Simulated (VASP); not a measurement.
# SrLi16Nb15O47 (a cell with a defect) (Sr_Nb-V_O) in VASP: a series of runs

Runs on SrLi16Nb15O47 (a cell with a defect) (Sr_Nb-V_O). Level: PBE. Tasks: single point.

Program: VASP 6.6.1. These are calculated values, not measurements. Logs are shortened: lines on timing, memory, paths and dates and some standing lists are left out, and cuts for length are marked.

### 1 The cell of the first run

The cell holds a defect, 79 atoms: a = 11.101 Å, b = 11.101 Å, c = 11.101 Å, α = 55.75°, β = 55.75°, γ = 55.75°.

### 2 Single point, PBE

Input file INCAR:

```
SYSTEM = SrLi16Nb15O47
PREC = Accurate
ENCUT = 520
EDIFF = 1E-6
ISMEAR = -1
SIGMA = 0.01
LREAL = Auto
LASPH = .TRUE.
NELM = 60
ALGO = Normal
ISIF = 2
LWAVE = .FALSE.
LCHARG = .FALSE.
GGA = PE
NBANDS = 312
NELECT = 536.0
```

Input file KPOINTS:

```
Automatic mesh
0
G
  1 1 1
  0 0 0
```

Input file POSCAR:

```
SrLi16Nb15O47
1.0
    5.1899002704      2.9963903182      9.3444464955
   -5.1899002704      2.9963903182      9.3444464955
    0.0000000000     -5.9927806363      9.3444464955
Li Sr Nb O
16 1 15 47
Direct
    0.3584123206      0.3558276316      0.3607900084
    0.0968105204      0.0888337810      0.1254108026
    0.3672242968      0.3670742314      0.8904800802
    0.1038873521      0.1098892447      0.6163174761
    0.3655440916      0.8504131541      0.3591034437
    0.1127363756      0.6127929036      0.1043462718
    0.3560659083      0.8503835406      0.8598319383
    0.0707916610      0.6368206917      0.5984074099
    0.8510043615      0.3546655707      0.3645072620
    0.6057802239      0.1074752911      0.1120397333
    0.8616363704      0.3496935524      0.8676038968
    0.6152265648      0.1073656845      0.6023020634
    0.8664363347      0.8554348411      0.3573886603
    0.6087628776      0.6122137031      0.1063086904
    0.8568000955      0.8639697959      0.8576907154
    0.6009010298      0.6000990093      0.6112690010
    0.4704879109      0.4843806185      0.5235428245
    0.2457135988      0.2472358575      0.2554588632
    0.4994501372      0.4978384611      0.9999212655
    0.2456035265      0.2330259729      0.7637676841
    0.5044711343      0.9956103290      0.4975667143
    0.2632978942      0.7410754977      0.2473745810
    0.4950704015      1.0064708682      0.9961894851
    0.2452992027      0.7600398141      0.7483286606
    0.9989966500      0.4999469853      0.4997689481
    0.7447079218      0.2475612497      0.2573325013
    1.0017269246      0.5079782461      0.9906798850
    0.7546606457      0.2436720883      0.7540525136
    1.0002737018      0.9987788805      0.4985348351
    0.7467802943      0.7440484370      0.2502533443
    0.9911633235      0.9956285613      1.0149141277
    0.7429756419      0.7533648340      0.7517164465
    0.1407493101      0.3202342611      0.4442906122
    0.3203290158      0.4434297178      0.1383785582
    0.4426512924      0.1421553257      0.3245620557
    0.1982164930      0.0665302686      0.3922933671
    0.3955021856      0.1902120543      0.0761472830
    0.0752478051      0.3845393717      0.1896467982
    0.1627845398      0.3447018652      0.9056136335
    0.4472801077      0.1551827815      0.8094858599
    0.2040592088      0.0554710107      0.8886358680
    0.3934111792      0.2148161100      0.5681276544
    0.0759963639      0.3897152300      0.6948968829
    0.1396895982      0.8155253053      0.4519041784
    0.3128302086      0.9633448264      0.1234528514
    0.4389891641      0.6728482482      0.2867137114
    0.1984159527      0.5664766221      0.3981062610
    0.3853010971      0.6945554881      0.0642571958
    0.0700169652      0.8911233669      0.1942725149
    0.1371594101      0.8217028754      0.9488257825
    0.3180134514      0.9525318397      0.6439273631
    0.4477438714      0.6382076214      0.8203164117
    0.1988416792      0.5737541785      0.8875711268
    0.3815525963      0.7146702160      0.5703872717
    0.0638422520      0.8955987003      0.6991223669
    0.6772943936      0.2893122750      0.4310260812
    0.8343162269      0.4407023239      0.1241120402
    0.9615491131      0.1299173794      0.3142835283
    0.6969843266      0.0614004782      0.3848108169
    0.9036250948      0.1893520667      0.0688098661
    0.5693342555      0.3917745802      0.1963932134
    0.6441232234      0.3161689323      0.9528134764
    0.8241051553      0.4445133539      0.6407760221
    0.9448139762      0.1407510966      0.8262700246
    0.6975655789      0.0664477727      0.8913824841
    0.8921564909      0.1954817732      0.5701051219
    0.5695576041      0.3848927252      0.7203455503
    0.6319625037      0.8175010300      0.4470386675
    0.8135652634      0.9432575780      0.1451267733
    0.9466248781      0.6395321700      0.3204514189
    0.7050999055      0.5659699009      0.3851423906
    0.8923837496      0.6935052576      0.0657098141
    0.5697668959      0.8867489681      0.1916860831
    0.6358972476      0.8265070934      0.9402771093
    0.8195518192      0.9462139904      0.6367791460
    0.9435180374      0.6472294736      0.8137354008
    0.6943672989      0.5729889230      0.8903829913
    0.8853801825      0.6969123913      0.5709989978
    0.5663767767      0.8953077613      0.6941066609
```

Potentials or basis: VASP PAW PBE potentials, release 64 (Li_sv, Sr_sv, Nb_sv, O).

Launch:

```sh
$ cat potpaw_PBE.64/Li_sv/POTCAR potpaw_PBE.64/Sr_sv/POTCAR potpaw_PBE.64/Nb_sv/POTCAR potpaw_PBE.64/O/POTCAR > POTCAR
$ mpirun -np 1 vasp_gam > vasp.out
```

OUTCAR:

```text
SYSTEM = SrLi16Nb15O47
   PREC = Accurate
   ENCUT = 520
   EDIFF = 1E-6
   ISMEAR = -1
   LREAL = Auto
   LASPH = .TRUE.
   NELM = 60
   ISIF = 2
   GGA = PE
   NELECT = 536.0

 ion  position               nearest neighbor table
   1  0.358  0.356  0.361-  42 2.04  47 2.09  61 2.10  35 2.19  33 2.23  17 3.78
   2  0.097  0.089  0.125-  58 1.90  45 1.98  49 2.02  60 2.07
   3  0.367  0.367  0.890-  37 1.92  53 1.98  67 1.99  17 3.17
   4  0.104  0.110  0.616-  64 2.06  51 2.08  33 2.11  55 2.23  66 2.23
   5  0.366  0.850  0.359-  54 2.00  73 2.05  46 2.11  36 2.13  17 3.15
   6  0.113  0.613  0.104-  50 2.03  34 2.07  70 2.11  53 2.24
   7  0.356  0.850  0.860-  41 2.01  48 2.01  79 2.13  52 2.18  51 2.18  50 2.19
   8  0.071  0.637  0.598-  78 1.92  44 1.96  76 2.01  47 2.17  17 3.50
   9  0.851  0.355  0.365-  71 2.02  56 2.04  66 2.07  38 2.20  17 3.26
  10  0.606  0.107  0.112-  69 2.06  62 2.08  35 2.10  37 2.16  65 2.27  73 2.28
  11  0.862  0.350  0.868-  60 2.03  43 2.15  77 2.16  64 2.18  62 2.22
  12  0.615  0.107  0.602-  56 1.98  75 2.03  40 2.12  42 2.21  79 2.23  17 3.28
  13  0.866  0.855  0.357-  49 2.03  59 2.04  78 2.05  70 2.24  69 2.27
  14  0.609  0.612  0.106-  46 1.96  74 2.10  57 2.17  77 2.23  61 2.27  17 3.59
  15  0.857  0.864  0.858-  65 2.01  55 2.04  72 2.08  76 2.27  75 2.28  74 2.28
  16  0.601  0.600  0.611-  52 2.08  67 2.12  68 2.13  63 2.17  54 2.20  71 2.26  17 3.13
  17  0.470  0.484  0.524-  56 2.30  46 2.33  67 2.41  54 2.42  71 2.56  16 3.13   5 3.15   3 3.17
                            40 3.25   9 3.26  42 3.27  12 3.28  47 3.48   8 3.50  44 3.53  14 3.59
  18  0.246  0.247  0.255-  36 1.86  38 1.87  37 1.91  33 2.12  35 2.18  34 2.18
  19  0.499  0.498  1.000-  62 1.87  52 1.88  34 1.88  48 2.12  61 2.18  77 2.19
  20  0.246  0.233  0.764-  41 1.80  42 1.89  43 1.90  39 2.04  40 2.15  17 3.62
  21  0.504  0.996  0.498-  68 1.85  35 1.88  51 1.90  59 2.09  79 2.14  42 2.40
  22  0.263  0.741  0.247-  46 1.87  48 1.88  47 1.91  49 2.01  44 2.25  45 2.27  17 3.68
  23  0.495  0.006  0.996-  45 1.85  74 1.90  40 1.92  37 2.14  73 2.17  65 2.17
  24  0.245  0.760  0.748-  54 1.83  55 1.88  53 1.91  50 2.16  51 2.16  52 2.21  17 3.85
  25  0.999  0.500  0.500-  63 1.85  70 1.88  33 1.90  78 2.17  47 2.19  43 2.20
  26  0.745  0.248  0.257-  56 1.87  61 1.89  59 1.91  60 2.00  57 2.22  58 2.27  17 3.81
  27  0.002  0.508  0.991-  57 1.85  76 1.88  39 1.94  72 2.09  53 2.16  38 2.19
  28  0.755  0.244  0.754-  67 1.84  65 1.88  66 1.89  64 2.14  63 2.20  62 2.20  17 3.94
  29  0.000  0.999  0.499-  58 1.85  44 1.88  75 1.89  36 2.17  55 2.18  66 2.18
  30  0.747  0.744  0.250-  71 1.81  73 1.89  72 1.92  68 2.18  69 2.18  70 2.21  17 4.07
  31  0.991  0.996  0.015-  69 1.86  50 1.90  64 1.93  49 2.07  60 2.09  41 2.23
  32  0.743  0.753  0.752-  77 1.87  79 1.88  78 1.91  74 2.12  76 2.16  75 2.16
  33  0.141  0.320  0.444-  25 1.90   4 2.11  18 2.12   1 2.23
  34  0.320  0.443  0.138-  19 1.88   6 2.07  18 2.18
  35  0.443  0.142  0.325-  21 1.88  10 2.10  18 2.18   1 2.19
  36  0.198  0.067  0.392-  18 1.86   5 2.13  29 2.17
  37  0.396  0.190  0.076-  18 1.91   3 1.92  23 2.14  10 2.16
  38  0.075  0.385  0.190-  18 1.87  27 2.19   9 2.20
  39  0.163  0.345  0.906-  27 1.94  20 2.04
  40  0.447  0.155  0.809-  23 1.92  12 2.12  20 2.15  17 3.25
  41  0.204  0.055  0.889-  20 1.80   7 2.01  31 2.23
  42  0.393  0.215  0.568-  20 1.89   1 2.04  12 2.21  21 2.40  17 3.27
  43  0.076  0.390  0.695-  20 1.90  11 2.15  25 2.20
  44  0.140  0.816  0.452-  29 1.88   8 1.96  22 2.25  17 3.53
  45  0.313  0.963  0.123-  23 1.85   2 1.98  22 2.27
  46  0.439  0.673  0.287-  22 1.87  14 1.96   5 2.11  17 2.33
  47  0.198  0.566  0.398-  22 1.91   1 2.09   8 2.17  25 2.19  17 3.48
  48  0.385  0.695  0.064-  22 1.88   7 2.01  19 2.12
  49  0.070  0.891  0.194-  22 2.01   2 2.02  13 2.03  31 2.07
  50  0.137  0.822  0.949-  31 1.90   6 2.03  24 2.16   7 2.19
  51  0.318  0.953  0.644-  21 1.90   4 2.08  24 2.16   7 2.18
[... 35 lines left out ...]
   TEBEG  =    0.0;   TEEND  =   0.0 temperature during run
   PSTRESS=    0.0 pullay stress
   NELECT =     536.0000    total number of electrons
   NUPDOWN=      -1.0000    fix difference up-down
   EMIN   =  10.00;   EMAX   =-10.00  energy-range for DOS
   EFERMI =   0.00;   METHOD = LEGACY
   ISMEAR =    -1;   SIGMA  =   0.01  broadening in eV -4-tet -1-fermi 0-gaus
   EFERMI_NEDOS =   21; number of points for ismear=-14 and -15
   IALGO  =     38    algorithm
   IMIX   =      4    mixing-type and parameters
     AMIX     =   0.40;   BMIX     =  1.00
     AMIX_MAG =   1.60;   BMIX_MAG =  1.00
  volume/ion in A,a.u.               =      11.04        74.48
  Fermi-wavevector in a.u.,A,eV,Ry     =   1.392010  2.630517 26.363898  1.937692
  Thomas-Fermi vector in A             =   2.515794
   LORBIT       =      0    0 simple, 1 ext, 2 COOP (PROOUT), +10 PAW based schemes
   GGA     = PE    functional components
   LHFCALC =     F    Hartree Fock is set to
   AEXX    =    0.0000 exact exchange contribution
   IVDW    =     0    specifies the selected vdW correction
   LEPSILON=     F    determine dielectric tensor
   LRPA    =     F    only Hartree local field effects (RPA)
 non-spin polarized calculation
  energy-cutoff  :      520.00
  volume of cell :      871.89
 maximum number of plane-waves:     11751
 NGX is ok and might be reduce to    84
   NGX = 41   NGY = 41   NGZ = 41

 number of electron     536.0000015 magnetization

 Free energy of the ion-electron system (eV)
  ---------------------------------------------------
  ext. energy  EPLUGINS =         0.00000000
  ---------------------------------------------------
  free energy    TOTEN  =      -616.34800663 eV

  energy without entropy =     -616.34800663  energy(sigma->0) =     -616.34800663

 E-fermi :   3.7804     XC(G=0): -10.6022

 val. band max:        3.3935288025   @ k =   0.0000   0.0000   0.0000
 cond. band min:       6.5918555647   @ k =   0.0000   0.0000   0.0000
 fundamental gap:      3.1983267622
 Fermi energy:         3.7804012114

 k-point     1 :       0.0000    0.0000    0.0000
  band No.  band energies     occupation
      1     -51.2070      2.00000
      2     -51.1958      2.00000
      3     -51.1602      2.00000
      4     -51.1333      2.00000
      5     -51.1308      2.00000
      6     -51.1225      2.00000
[... 272 lines left out ...]
    279       7.3103      0.00000
    280       7.3308      0.00000
 [bands above 280 left out]

------------------------ aborting loop because EDIFF is reached ----------------------------------------

  FORCE on cell =-STRESS in cart. coord.  units (eV):
  Direction    XX          YY          ZZ          XY          YZ          ZX
  --------------------------------------------------------------------------------------
  -------------------------------------------------------------------------------------
  Total       15.5227655     16.0561783     18.9326938     -1.9529582      2.8942689     -1.4863973
  in kB       28.5244612     29.5046546     34.7905075     -3.5887343      5.3184763     -2.7313871
  external PRESSURE =      30.9398744 kB  Pullay stress =       0.0000000 kB

 VOLUME and BASIS-vectors are now :
 -----------------------------------------------------------------------------
  energy-cutoff  :      520.00
  volume of cell :      871.89
      direct lattice vectors                 reciprocal lattice vectors
     5.189900270  2.996390318  9.344446495     0.096340965  0.055622482  0.035671811
    -5.189900270  2.996390318  9.344446495    -0.096340965  0.055622482  0.035671811
     0.000000000 -5.992780636  9.344446495     0.000000000 -0.111244964  0.035671811

 POSITION                                       TOTAL-FORCE (eV/Angst)
 -----------------------------------------------------------------------------------
      0.01341     -0.02199     10.04556        -0.001536      0.003802     -0.008511
      0.04140     -0.19530      2.90664        -0.003614      0.017155      0.003834
      0.00078     -3.13621     15.18266         0.005164     -0.004202     -0.017042
     -0.03115     -3.05290      7.75677        -0.000232      0.001831     -0.004417
     -2.51642      1.49145     14.71807        -0.009014      0.006643     -0.004728
     -2.59524      1.54864      7.75473         0.001652     -0.006437     -0.002178
[... 71 lines left out ...]
      0.97813      1.31929     20.12132        -0.001396     -0.006994     -0.011728
     -1.70712      0.22015     20.14468         0.007392      0.005954     -0.001786
 -----------------------------------------------------------------------------------
    total drift:                                0.007216     -0.006604     -0.005606

  FREE ENERGIE OF THE ION-ELECTRON SYSTEM (eV)
  ---------------------------------------------------
  free  energy   TOTEN  =      -616.3480066330 eV

  energy  without entropy=     -616.3480066330  energy(sigma->0) =     -616.34800663
```

It took 10 min on 1 thread of AMD EPYC 9R45 (Zen 5), shared host; peak memory 1.1 GiB.

Results:

* Free energy: -616.3480 eV
* Largest force: 0.090 eV/Å

Forces on the atoms (eV/Å):
```
Li  -0.002  0.004 -0.009
Li  -0.004  0.017  0.004
Li   0.005 -0.004 -0.017
Li   0.000  0.002 -0.004
Li  -0.009  0.007 -0.005
Li   0.002 -0.006 -0.002
Li   0.002  0.002 -0.007
Li   0.023 -0.008  0.010
Li   0.004  0.003  0.002
Li  -0.005  0.002 -0.004
Li  -0.005 -0.002 -0.007
Li  -0.001 -0.010 -0.003
Li   0.000 -0.002 -0.009
Li   0.010  0.007 -0.001
Li   0.001  0.000 -0.008
Li   0.002  0.002 -0.005
Sr  -0.024 -0.079 -0.035
Nb   0.007  0.015  0.035
Nb   0.000 -0.005  0.022
Nb  -0.018  0.014  0.041
Nb  -0.007 -0.003  0.041
Nb  -0.018  0.010  0.009
Nb  -0.007  0.006  0.037
Nb  -0.009 -0.016  0.045
Nb   0.011  0.000  0.018
Nb   0.017  0.010  0.008
Nb   0.003 -0.001  0.041
Nb  -0.007  0.000  0.033
Nb   0.007 -0.003  0.044
Nb  -0.001  0.026  0.051
Nb  -0.015  0.024  0.021
Nb  -0.006  0.006  0.031
O   -0.007  0.006 -0.009
O    0.008 -0.001 -0.006
O   -0.008 -0.006 -0.010
O   -0.007 -0.013 -0.014
O    0.006 -0.022 -0.001
O   -0.003  0.015 -0.014
O    0.017  0.019 -0.026
O   -0.005 -0.010 -0.011
O    0.000 -0.027 -0.016
O   -0.003 -0.008 -0.006
O    0.005  0.007 -0.002
O    0.002  0.011 -0.010
O    0.003 -0.010 -0.022
O   -0.025  0.042 -0.011
O   -0.008 -0.004 -0.001
O    0.006 -0.012  0.001
O    0.006  0.009 -0.005
O   -0.007  0.014 -0.003
O    0.006 -0.005 -0.015
O   -0.009 -0.004 -0.012
O   -0.021 -0.003 -0.002
O   -0.020  0.016  0.025
O    0.004  0.011 -0.007
O    0.057  0.022 -0.019
O    0.005 -0.017 -0.019
O   -0.019 -0.003 -0.015
O   -0.019  0.008  0.002
O    0.010 -0.013 -0.010
O    0.002  0.007 -0.005
O   -0.002  0.013 -0.013
O    0.008 -0.009 -0.017
O    0.011 -0.022  0.001
O   -0.012 -0.008 -0.007
O    0.005 -0.008 -0.006
O    0.022 -0.017  0.031
O    0.019  0.017 -0.025
O    0.014  0.003 -0.004
O   -0.010 -0.003 -0.012
O    0.014 -0.002  0.000
O    0.004 -0.012 -0.008
O   -0.002  0.014 -0.011
O   -0.001  0.008 -0.014
O    0.007 -0.008 -0.015
O   -0.010 -0.007 -0.010
O   -0.008 -0.003 -0.010
O   -0.001 -0.007 -0.012
O    0.007  0.006 -0.002
```

Levels at points of the mesh, in eV from the Fermi level:
```
           k point  band 264  band 265  band 266  band 267  band 268  band 269  band 270  band 271  band 272  band 273
(0.00, 0.00, 0.00)     -0.61     -0.55     -0.50     -0.48     -0.39      2.81      3.04      3.13      3.15      3.19
```

Caveat: the k points lie up to 0.73 Å⁻¹ apart; the cell carries a net charge on a neutralising background, which shifts energy and pressure; the cell is charged against a uniform background, so pressure and absolute levels hang on convention; the cutoff is under 1.25 times the usual one of these potentials, so pressure, stress and relaxed cells hold a basis-set (Pulay) error.

(Continued in part 2 of 2.)
